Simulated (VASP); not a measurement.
Crystal: P.

```
CELL_PARAMETERS angstrom
3.56030 2.05554 2.82720
-3.56030 2.05554 2.82720
0.00000 -4.11108 2.82720
ATOMIC_POSITIONS crystal
P 0.75126 0.82003 0.38824
P 0.38824 0.75126 0.82003
P 0.82003 0.38824 0.75126
P 0.61176 0.17997 0.24874
P 0.17997 0.24874 0.61176
P 0.24874 0.61176 0.17997
P 0.14605 0.85395 0.50000
P 0.50000 0.14605 0.85395
P 0.85395 0.50000 0.14605
```

The cell was generated, and may not be a known phase.

```yaml
Program: VASP 6.6.1
Task: relaxation of cell and atoms
Functional: PBE
Potentials_or_basis: VASP PAW PBE potentials, release 64 (P)
Cutoff: 600 eV
k_mesh: 3 × 3 × 3
Occupations: gaussian, width 0.1 eV
Spin: no spin polarisation
```

At the start: pressure 43.8 GPa; volume 13.79 Å³/atom.

How do energy, volume and symmetry change on relaxing?

Over 15 steps the energy falls by 553.8 meV/atom and the volume is 18.21 Å³/atom (+32.0 %); space group R32 (No. 155, to 0.1 Å) before and after.

Step by step:
```
step  energy change (eV)  largest force (eV/Å)  pressure (GPa)  volume (Å³)
   1              0.0000                3.1418           43.83       124.14
   2             -2.8656                0.9156          -10.66       205.02
   3             -4.7920                0.4231           -0.33       164.06
   4             -4.7932                0.4218            0.09       163.19
   5             -4.8563                0.3849           -0.07       163.70
   6             -4.8946                0.2642            0.02       164.95
   7             -4.9102                0.2142           -0.13       164.50
   8             -4.9104                0.2012           -0.13       164.55
   9             -4.9305                0.1751            0.02       164.29
  10             -4.9617                0.2057            0.48       163.51
  11             -4.9752                0.0882           -0.57       165.25
  12             -4.9752                0.0882           -0.57       165.25
  13             -4.9824                0.0493           -0.04       163.96
  14             -4.9825                0.0517            0.03       163.80
  15             -4.9838                0.0302            0.12       163.85
```

Final structure:
```
P
1.0
     3.95594    2.28396    3.02239
    -3.95594    2.28396    3.02239
     0.00000   -4.56792    3.02239
P
9
Cartesian
  -0.3062 1.7487 5.8200
  -1.3613 -1.1396 5.8200
  1.6676 -0.6092 5.8200
  1.6676 0.6092 3.2471
  -0.3062 -1.7487 3.2471
  -1.3613 1.1396 3.2471
  -2.9367 0.0000 4.5336
  1.4683 -2.5432 4.5336
  1.4683 2.5432 4.5336
```

Caveat: the k points lie up to 0.38 Å⁻¹ apart in the final cell, too coarse for converged energies and pressures of a metal; the volume moved by over 15 % at a fixed basis, so the end points are rough; an odd number of electrons without spin polarisation forces a metal; a magnetic or distorted state may lie lower.

The PBE cell relaxation behind this (9 atoms in its input) needed 2.1 min of wall time on one MPI rank of AMD EPYC 9R45 (Zen 5). Launch command: `mpirun -np 1 vasp_std > vasp.out`. The host was shared, so the time is rough.
